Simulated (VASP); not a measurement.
# Te2Pt: single point with PBEsol

The system is Te2Pt, a slab with vacuum.

```
Pt Te
1.0
     4.01000    0.00000    0.00000
    -2.00500    3.47276    0.00000
     0.00000    0.00000   17.60050
Pt Te
1 2
Direct
  0.00000 0.00000 0.50057
  0.66667 0.33333 0.42612
  0.33333 0.66667 0.57388
```

```
Program             : VASP 6.6.1
Task                : single point
Functional          : PBEsol
Potentials or basis : VASP PAW PBE potentials, release 64 (Pt, Te)
Cutoff              : 400 eV
k mesh              : 10 × 10 × 1
Occupations         : fermi-dirac, width 0.02 eV
Spin                : no spin polarisation
```

| Property | Result |
| --- | --- |
| Largest force | 0.717 eV/Å |
| Band gap on the k mesh | 0.83 eV |

Forces in eV/Å, atoms in the order of the input:
```
Pt   0.000  0.000 -0.143
Te   0.000  0.000 -0.574
Te   0.000  0.000  0.717
```

Levels at points of the mesh, in eV from the valence-band top:
| k point | band 9 | band 10 | band 11 | band 12 | band 13 | band 14 |
| --- | --- | --- | --- | --- | --- | --- |
| (0.00, 0.00, 0.00) | -0.53 | -0.08 | -0.08 | 2.50 | 2.50 | 3.88 |
| (0.50, 0.00, 0.00) | -2.54 | -2.42 | -1.51 | 1.85 | 2.33 | 3.24 |

Run time: 98 s on 1 thread of Intel Xeon 8481C, with other jobs on the host, peak memory 0.29 GiB.

Caveat: there is no dipole correction, which matters where the two faces differ; the PAW data sets were made with another functional, which shifts forces and pressure a little; spin-orbit coupling is left out, which moves the levels of the heavy elements.
